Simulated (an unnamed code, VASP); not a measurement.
One calculation of Li6Fe2Se, two programs

```
Li Fe Se
1.0
     5.27513    0.00000    0.00000
    -2.63757    4.56840    0.00000
     0.00000    0.00000    4.18703
Li Fe Se
6 2 1
Direct
  0.84833 0.15167 0.21903
  0.84833 0.69665 0.21903
  0.30335 0.15167 0.21903
  0.15167 0.84833 0.78097
  0.15167 0.30335 0.78097
  0.69665 0.84833 0.78097
  0.66667 0.33333 0.69693
  0.33333 0.66667 0.30307
  0.00000 0.00000 0.00000
```

Change from the starting cell: species swapped into the Cs2SnF6 type (P-3m1, No. 164).

Alike in both runs: task single point; functional PBE; k mesh 6 × 6 × 4; occupations gaussian, width 0.1 eV; collinear spin.

|  | VASP | unnamed code |
| --- | --- | --- |
| version | VASP 6.6.1 | unnamed code |
| potentials or method | VASP PAW PBE potentials, release 64 (Li_sv, Fe, Se) | scalar-relativistic, plane waves, PAW |
| plane-wave cutoff (eV) | 520 | 420 |
| valence electrons in the cell | 40 | 66 |

```csv
,VASP,unnamed code,unnamed code less VASP
gap on the k mesh at the Fermi level (eV),none,none,-
rms of the force components (eV/Å),5.371,5.308,-0.0636
net moment per atom (μB),0.56,0.57,+0.005
size of the moment on the site where the two differ most (μB),0.04,0.01,-0.022
```

Site moments also hang on the region over which each program counts them. Atom by atom the forces differ by 0.064 eV/Å (rms over components). A gap of «none» marks a metal or a gap that the smearing closes. VASP's potentials hold 40 valence electrons a cell and the unnamed code's 66, so a difference there can come from the potentials and not from the codes.

The k mesh is coarse, so the values compare programs but aren't converged. Noted on VASP's run: the cutoff is under 1.25 times that of the potentials, so the pressure is a little rough.

Time and hardware:

|  | VASP | unnamed code |
| --- | --- | --- |
| wall time | not given | 12 s |
| run on | 1 core | 1 thread |
| processor | AMD EPYC (Zen 3) | AMD EPYC 9R14 (Zen 4) |
| launch command | `mpirun -np 1 vasp_std > vasp.out` | `dft run input.yaml --threads 1 --pin off --max-ram 2560MiB --backend cpu --events-out ev --progress --plain --runs-dir out` |

Each time is that of a single run on a shared host, so it is rough. A time includes anything else that the run computed. The unnamed code was a development build.
